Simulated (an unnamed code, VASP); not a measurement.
## Two plane-wave programs on MgSe

```
Mg Se
1.0
    -0.03131    2.93381    2.93381
     2.93381   -0.03131    2.93381
     2.93381    2.93381   -0.03131
Mg Se
1 1
Cartesian
  -0.0061 -0.0061 -0.0061
  1.4651 1.4651 1.4651
```

Change from the starting cell: strained cell.

Alike in both runs: functional LDA; k mesh 6 × 6 × 6; occupations gaussian, width 0.02 eV; no spin polarisation.

The unnamed code relaxed the structure, and its values are those at the end. VASP's run is a single point on that final structure, the one shown.

```csv
,VASP,unnamed code
version,VASP 6.6.1,unnamed code
potentials or method,"VASP PAW LDA potentials, release 64 (Mg, Se), cutoff 600 eV","scalar-relativistic, plane waves, PAW"
valence electrons in the cell,8,26
```

```csv
,VASP,unnamed code,unnamed code less VASP
gap on the k mesh at the Fermi level (eV),2.44,2.42,-0.017
least direct gap on the mesh (eV),2.44,2.42,-0.017
pressure (GPa),-0.8,-0.7,+0.15
```

LDA's correlation is that of Perdew and Zunger in VASP and of Perdew and Wang (1992) in the unnamed code. VASP's potentials hold 8 valence electrons a cell and the unnamed code's 26, so a difference there can come from the potentials and not from the codes. The unnamed code's warnings: stress scf threshold loose.

Run times:

|  | unnamed code | VASP |
| --- | --- | --- |
| wall time | 1.8 s | not given |
| run on | 4 threads | 1 core |
| processor | Intel Xeon Platinum 8559C (Emerald Rapids) | AMD EPYC 7R13 (Zen 3) |
| launch command | `dft run input.yaml --threads 4 --pin off --max-ram 10240MiB --backend cpu --events-out ev --progress --plain --runs-dir out` | `mpirun -np 1 vasp_std > vasp.out` |

Each time is that of a single run on a shared host, so it is rough. The unnamed code's time covers its whole relaxation, of 3 steps. The unnamed code was a development build.
